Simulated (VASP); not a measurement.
Wanted: the native input for a VASP 6.6.1 run.

```yaml
Task: single point
Functional: PBE
Potentials_or_basis: VASP PAW PBE potentials, release 64 (Ge_d, O, S)
Cutoff: 520 eV
k_mesh: 12 × 12 × 1
Occupations: fermi-dirac, width 0.02 eV
Spin: no spin polarisation
Dipole_correction: yes
Further_INCAR_settings: ALGO = Normal; EDIFF = 1e-06; NBANDS = 20
```

The structure of GeSO lies in POSCAR:

```
GeSO
1.0
    3.1912232120      0.0000000000      0.0000000000
   -1.5956116060      2.7636803707      0.0000000000
    0.0000000000      0.0000000000     28.6526853976
Ge O S
1 1 1
Direct
    0.0000000000      0.0000000000      0.3199830456
    0.3333333333      0.6666666667      0.3523776431
    0.6666666667      0.3333333333      0.2699593635
```

These files were run (other wordings do the same):

INCAR

```
  PREC = Accurate
  ENCUT = 520
  EDIFF = 1E-6
  ISMEAR = -1
  SIGMA = 0.02
  LREAL = False
  LASPH = True
  NELM = 100
  ALGO = Normal
  ISIF = 2
  LWAVE = False
  LCHARG = True
  LDIPOL = True
  IDIPOL = 3
  DIPOL = 0.5 0.5 0.314
  GGA = PE
  LELF = True
  LVHAR = True
  LVACPOTAV = True
  NBANDS = 20
```

KPOINTS

```
regular mesh
0
Gamma
  12 12 1
```

Potentials or basis: VASP PAW PBE potentials, release 64 (Ge_d, O, S).

Launch:

```console
$ cat potpaw_PBE.64/Ge_d/POTCAR potpaw_PBE.64/O/POTCAR potpaw_PBE.64/S/POTCAR > POTCAR
$ mpirun -np 1 vasp_std > vasp.out
```

It gave:

```json
{"Largest force": "0.056 eV/Å", "Band gap on the k mesh": "0.59 eV"}
```

Caveat: semilocal functionals underestimate gaps, and a narrow one can read as zero.

Run time: 2.6 min on 1 thread of Intel(R) Xeon(R) Platinum 8259CL CPU @ 2.50GHz (Skylake/Cascade Lake) (shared host), peak memory 0.39 GiB.
